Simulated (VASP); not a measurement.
# C (Fd-3m) in VASP: further runs

Aim: see how the results for C move with the level of theory and the settings. Levels: HSE06, PBE0, r2SCAN0. Tasks: relaxation of cell and atoms, single point.

All numbers are computed with VASP 6.6.1; they aren't measurements. Logs are shortened: lines on timing, memory, paths and dates and some standing lists are left out, and cuts for length are marked.

**1. The cell of the first run**

The structure is cubic, space group Fd-3m (No. 227). The conventional cell has a = 3.560 Å, b = 3.560 Å, c = 3.560 Å, α = 90.00°, β = 90.00°, γ = 90.00°. C (site symmetry -43m) has 4 C at 1.54 Å within 2.1 Å.

**2. Relaxation of cell and atoms, HSE06**

POSCAR reads:

```
C
1.0
    0.0000000000      1.7801243542      1.7801243542
    1.7801243542      0.0000000000      1.7801243542
    1.7801243542      1.7801243542      0.0000000000
C
2
Direct
    0.0000000000      0.0000000000      0.0000000000
    0.2500000000      0.2500000000      0.2500000000
```

INCAR.step1 reads:

```
SYSTEM = C
ALGO = Normal
EDIFF = 1E-5
ENCUT = 600
GGA = PE
ISMEAR = -1
LASPH = .True.
LCHARG = .False.
LREAL = .False.
LWAVE = .True.
NBANDS = 11
NELM = 100
PREC = Accurate
SIGMA = 0.02
```

INCAR.step2 reads:

```
SYSTEM = C
ALGO = Normal
EDIFF = 1E-6
EDIFFG = -0.005
ENCUT = 600
GGA = PE
HFSCREEN = 0.2079
IBRION = 2
ISIF = 3
ISMEAR = -1
ISTART = 1
LASPH = .True.
LCHARG = .False.
LHFCALC = .True.
LREAL = .False.
LWAVE = .False.
NELM = 100
NSW = 80
PREC = Accurate
PRECFOCK = Normal
SIGMA = 0.02
```

KPOINTS reads:

```
k-points
0
Gamma
  8 8 8
  0 0 0
```

Potentials or basis: VASP PAW PBE potentials, release 64 (C).

Launch:

```bash
> cat potpaw_PBE.64/C/POTCAR > POTCAR
> cp INCAR.step1 INCAR
> mpirun -np 1 vasp_std > vasp.out
> cp INCAR.step2 INCAR
> mpirun -np 1 vasp_std > vasp.out
```

OUTCAR:

```text
SYSTEM = C
   EDIFF = 1E-6
   EDIFFG = -0.005
   ENCUT = 600
   GGA = PE
   HFSCREEN = 0.2079
   IBRION = 2
   ISIF = 3
   ISMEAR = -1
   ISTART = 1
   LASPH = .True.
   LHFCALC = .True.
   LREAL = .False.
   NELM = 100
   NSW = 80
   PREC = Accurate
   PRECFOCK = Normal

 ion  position               nearest neighbor table
   1  0.000  0.000  0.000-   2 1.54   2 1.54   2 1.54   2 1.54
   2  0.250  0.250  0.250-   1 1.54   1 1.54   1 1.54   1 1.54

  LATTYP: Found a face centered cubic cell.
 ALAT       =     3.5602487084

  Lattice vectors:

 A1 = (   0.0000000000,   1.7801243542,   1.7801243542)
 A2 = (   1.7801243542,   0.0000000000,   1.7801243542)
 A3 = (   1.7801243542,   1.7801243542,   0.0000000000)

Analysis of symmetry for initial positions (statically):
=====================================================================
 Subroutine PRICEL returns:
 Original cell was already a primitive cell.

 Routine SETGRP: Setting up the symmetry group for a
 face centered cubic supercell.

 Subroutine GETGRP returns: Found 48 space group operations
 (whereof 24 operations were pure point group operations)
 out of a pool of 48 trial point group operations.

The static configuration has the point symmetry T_d .
 The point group associated with its full space group is O_h .

Analysis of symmetry for dynamics (positions and initial velocities):
=====================================================================
 Subroutine PRICEL returns:
 Original cell was already a primitive cell.

 Routine SETGRP: Setting up the symmetry group for a
 face centered cubic supercell.

 Subroutine GETGRP returns: Found 48 space group operations
 (whereof 24 operations were pure point group operations)
 out of a pool of 48 trial point group operations.

The dynamic configuration has the point symmetry T_d .
 The point group associated with its full space group is O_h .

 Subroutine INISYM returns: Found 48 space group operations
 (whereof 24 operations are pure point group operations),
 and found     1 'primitive' translations

----------------------------------------------------------------------------------------

                                     Primitive cell

  volume of cell :      11.2819

  direct lattice vectors                    reciprocal lattice vectors
     0.000000000  1.780124354  1.780124354    -0.280879254  0.280879254  0.280879254
     1.780124354  0.000000000  1.780124354     0.280879254 -0.280879254  0.280879254
     1.780124354  1.780124354  0.000000000     0.280879254  0.280879254 -0.280879254

  length of vectors
     2.517476004  2.517476004  2.517476004     0.486497138  0.486497138  0.486497138

  position of ions in fractional coordinates (direct lattice)
     0.000000000  0.000000000  0.000000000
     0.250000000  0.250000000  0.250000000

  ion indices of the primitive-cell ions
   primitive index   ion index
                 1           1
                 2           2

----------------------------------------------------------------------------------------

 KPOINTS: k-points

Automatic generation of k-mesh.
 Grid dimensions read from file:
 generate k-points for:    8    8    8

 Generating k-lattice:

  Cartesian coordinates                     Fractional coordinates (reciprocal lattice)
    -0.035109907  0.035109907  0.035109907     0.125000000  0.000000000  0.000000000
     0.035109907 -0.035109907  0.035109907     0.000000000  0.125000000  0.000000000
     0.035109907  0.035109907 -0.035109907     0.000000000  0.000000000  0.125000000

  Length of vectors
     0.060812142  0.060812142  0.060812142

  Shift w.r.t. Gamma in fractional coordinates (k-lattice)
     0.000000000  0.000000000  0.000000000

 Subroutine IBZKPT returns following result:
 ===========================================

 Found     29 irreducible k-points:

 Following reciprocal coordinates:
            Coordinates               Weight
  0.000000  0.000000  0.000000      1.000000
  0.125000  0.000000  0.000000      8.000000
  0.250000  0.000000  0.000000      8.000000
  0.375000  0.000000  0.000000      8.000000
  0.500000  0.000000  0.000000      4.000000
  0.125000  0.125000  0.000000      6.000000
[... 16 lines left out ...]
  0.500000  0.250000  0.125000     48.000000
 -0.375000  0.250000  0.125000     24.000000
 [... further k-points ...]
   k-points           NKPTS =     29   k-points in BZ     NKDIM =    512   number of bands    NBANDS=      8
   number of dos      NEDOS =    301   number of ions     NIONS =      2
   total plane-waves  NPLWV =   8000
   dimension x,y,z NGX =    20 NGY =   20 NGZ =   20
   dimension x,y,z NGXF=    40 NGYF=   40 NGZF=   40
   ions per type =               2
   NGX,Y,Z   is equivalent  to a cutoff of  13.21, 13.21, 13.21 a.u.
   NGXF,Y,Z  is equivalent  to a cutoff of  26.41, 26.41, 26.41 a.u.
 SYSTEM =  C
   PREC   = accura    normal or accurate (medium, high low for compatibility)
   ISTART =      1    job   : 0-new  1-cont  2-samecut
   ICHARG =      0    charge: 1-file 2-atom 10-const
   ISPIN  =      1    spin polarized calculation?
   LNONCOLLINEAR =      F non collinear calculations
   LSORBIT =      F    spin-orbit coupling
   LASPH  =      T    aspherical Exc in radial PAW
   ENCUT  =  600.0 eV  44.10 Ry    6.64 a.u.   5.03  5.03  5.03*2*pi/ulx,y,z
   NELM   =    100;   NELMIN=  2; NELMDL=  0     # of ELM steps
   EDIFF  = 0.1E-05   stopping-criterion for ELM
   LREAL  =      F    real-space projection
   EDIFFG = -.5E-02   stopping-criterion for IOM
   NSW    =     80    number of steps for IOM
   IBRION =      2    ionic relax: 0-MD 1-quasi-New 2-CG
   NFREE  =      1    steps in history (QN), initial steepest desc. (CG)
   ISIF   =      3    stress and relaxation
   ISYM   =      3    0-nonsym 1-usesym 2-fastsym
   POTIM  = 0.5000    time-step for ionic-motion
   TEBEG  =    0.0;   TEEND  =   0.0 temperature during run
   PSTRESS=    0.0 pullay stress
   NELECT =       8.0000    total number of electrons
   NUPDOWN=      -1.0000    fix difference up-down
   EMIN   =  10.00;   EMAX   =-10.00  energy-range for DOS
   EFERMI =   0.00;   METHOD = LEGACY
   ISMEAR =    -1;   SIGMA  =   0.02  broadening in eV -4-tet -1-fermi 0-gaus
   EFERMI_NEDOS =   21; number of points for ismear=-14 and -15
   IALGO  =     38    algorithm
   IMIX   =      1    mixing-type and parameters
     AMIX     =   0.40;   BMIX     =  1.00
     AMIX_MAG =   1.60;   BMIX_MAG =  1.00
  volume/ion in A,a.u.               =       5.64        38.07
  Fermi-wavevector in a.u.,A,eV,Ry     =   1.459860  2.758735 28.996609  2.131191
  Thomas-Fermi vector in A             =   2.576377
   LORBIT       =      0    0 simple, 1 ext, 2 COOP (PROOUT), +10 PAW based schemes
   GGA     = PE    functional components
   LHFCALC =     T    Hartree Fock is set to
   PRECFOCK=normal    Normal, Fast or Accurate (Low or Medium for compatibility)
   ENCUT4O =  -1.0   cutoff for four orbital integrals eV
   NKREDX  =     1    reduce k-point grid by
   NKREDY  =     1    reduce k-point grid by
   NKREDZ  =     1    reduce k-point grid by
   AEXX    =    0.2500 exact exchange contribution
   HFSCREEN=    0.2079 screening length (either q_TF or 0.3 A-1)
   HFSCREENC=   0.2079 screening length for correlation (either q_TF or 0.3 A-1)
   ENCUTFOCK=  -1.0 apply spherical cutoff to Coloumb kernel
   IVDW    =     0    specifies the selected vdW correction
   LEPSILON=     F    determine dielectric tensor
   LRPA    =     F    only Hartree local field effects (RPA)
 conjugate gradient relaxation of ions
 non-spin polarized calculation
  energy-cutoff  :      600.00
  volume of cell :       11.28
 maximum number of plane-waves:       388
  NGX = 16; NGY = 16; NGZ = 16

--------------------------------------- Ionic step        1  -------------------------------------------

 number of electron       7.9999999 magnetization

 Free energy of the ion-electron system (eV)
  ---------------------------------------------------
  ext. energy  EPLUGINS =         0.00000000
  ---------------------------------------------------
  free energy    TOTEN  =       -21.05644600 eV

  energy without entropy =      -21.05644600  energy(sigma->0) =      -21.05644600

------------------------ aborting loop because EDIFF is reached ----------------------------------------

  FORCE on cell =-STRESS in cart. coord.  units (eV):
  Direction    XX          YY          ZZ          XY          YZ          ZX
  --------------------------------------------------------------------------------------
  -------------------------------------------------------------------------------------
  Total       -0.3936205     -0.3936205     -0.3936205      0.0000000      0.0000000     -0.0000000
  in kB      -55.8994174    -55.8994174    -55.8994174      0.0000000      0.0000000     -0.0000000
  external PRESSURE =     -55.8994174 kB  Pullay stress =       0.0000000 kB
[... 21 lines left out ...]
  energy  without entropy=      -21.0564460017  energy(sigma->0) =      -21.05644600

--------------------------------------- Ionic step        2  -------------------------------------------

 number of electron       7.9999999 magnetization

 E-fermi :  10.0566     XC(G=0): -10.9541

 val. band max:        9.6054527694   @ k =   0.0000   0.0000   0.0000
 cond. band min:      14.9685454610   @ k =   0.3750   0.3750   0.0000
 fundamental gap:      5.3630926916
 Fermi energy:        10.0565810672

 k-point     1 :       0.0000    0.0000    0.0000
  band No.  band energies     occupation
      1     -14.4168      2.00000
      2       9.6055      2.00000
      3       9.6055      2.00000
      4       9.6055      2.00000
      5      16.6797      0.00000
      6      16.6797      0.00000
      7      16.6797      0.00000
      8      25.6922      0.00000
[... 286 lines left out ...]
  energy  without entropy=      -21.0543706564  energy(sigma->0) =      -21.05437066

--------------------------------------- Ionic step        3  -------------------------------------------

 number of electron       7.9999999 magnetization

 Free energy of the ion-electron system (eV)
  ---------------------------------------------------
  ext. energy  EPLUGINS =         0.00000000
  ---------------------------------------------------
  free energy    TOTEN  =       -21.05884193 eV

  energy without entropy =      -21.05884193  energy(sigma->0) =      -21.05884193

 E-fermi :   9.7688     XC(G=0): -10.8906

 val. band max:        9.3636265352   @ k =   0.0000   0.0000   0.0000
 cond. band min:      14.6860131829   @ k =   0.3750   0.3750   0.0000
 fundamental gap:      5.3223866477
 Fermi energy:         9.7687750547

 k-point     1 :       0.0000    0.0000    0.0000
  band No.  band energies     occupation
      1     -14.4206      2.00000
      2       9.3636      2.00000
      3       9.3636      2.00000
      4       9.3636      2.00000
      5      16.3878      0.00000
      6      16.3878      0.00000
      7      16.3878      0.00000
      8      25.0471      0.00000
[... 282 lines left out ...]
  FREE ENERGIE OF THE ION-ELECTRON SYSTEM (eV)
  ---------------------------------------------------
  free  energy   TOTEN  =       -21.0588419283 eV

  energy  without entropy=      -21.0588419283  energy(sigma->0) =      -21.05884193

 reached required accuracy - stopping structural energy minimisation
```

Wall time 10 min (1 thread of Intel Xeon 6975P-C (Granite Rapids), shared host); peak memory 0.22 GiB.

What came out:

| Item | Value |
| --- | --- |
| Free energy | -21.0588 eV |
| Relaxed volume | 5.57 Å³/atom |
| Relaxed cell | a = 2.507 Å, b = 2.507 Å, c = 2.507 Å, α = 60.00°, β = 60.00°, γ = 60.00° |
| Space group after relaxing (to 0.1 Å) | Fd-3m (No. 227) |
| Energy gained by relaxing | 1.2 meV/atom |
| Ionic steps | 3 |
| Pressure after relaxing | 0.0 GPa |
| Band gap on the k mesh | 5.32 eV (least direct gap 7.02 eV) |

The path:
| step | energy change (eV) | largest force (eV/Å) | pressure (GPa) | volume (Å³) |
| --- | --- | --- | --- | --- |
| 1 | 0.0000 | 0.0000 | -5.59 | 11.28 |
| 2 | 0.0021 | 0.0000 | 7.95 | 10.96 |
| 3 | -0.0024 | 0.0000 | 0.00 | 11.15 |

Final structure:
```
C
1.0
     0.00000    1.77297    1.77297
     1.77297    0.00000    1.77297
     1.77297    1.77297    0.00000
C
2
Direct
  0.00000 0.00000 0.00000
  0.25000 0.25000 0.25000
```

Caveat: the PAW data sets were made with another functional, which shifts forces and pressure a little. A k mesh can miss the band edges.

[end of part 1 of 2]
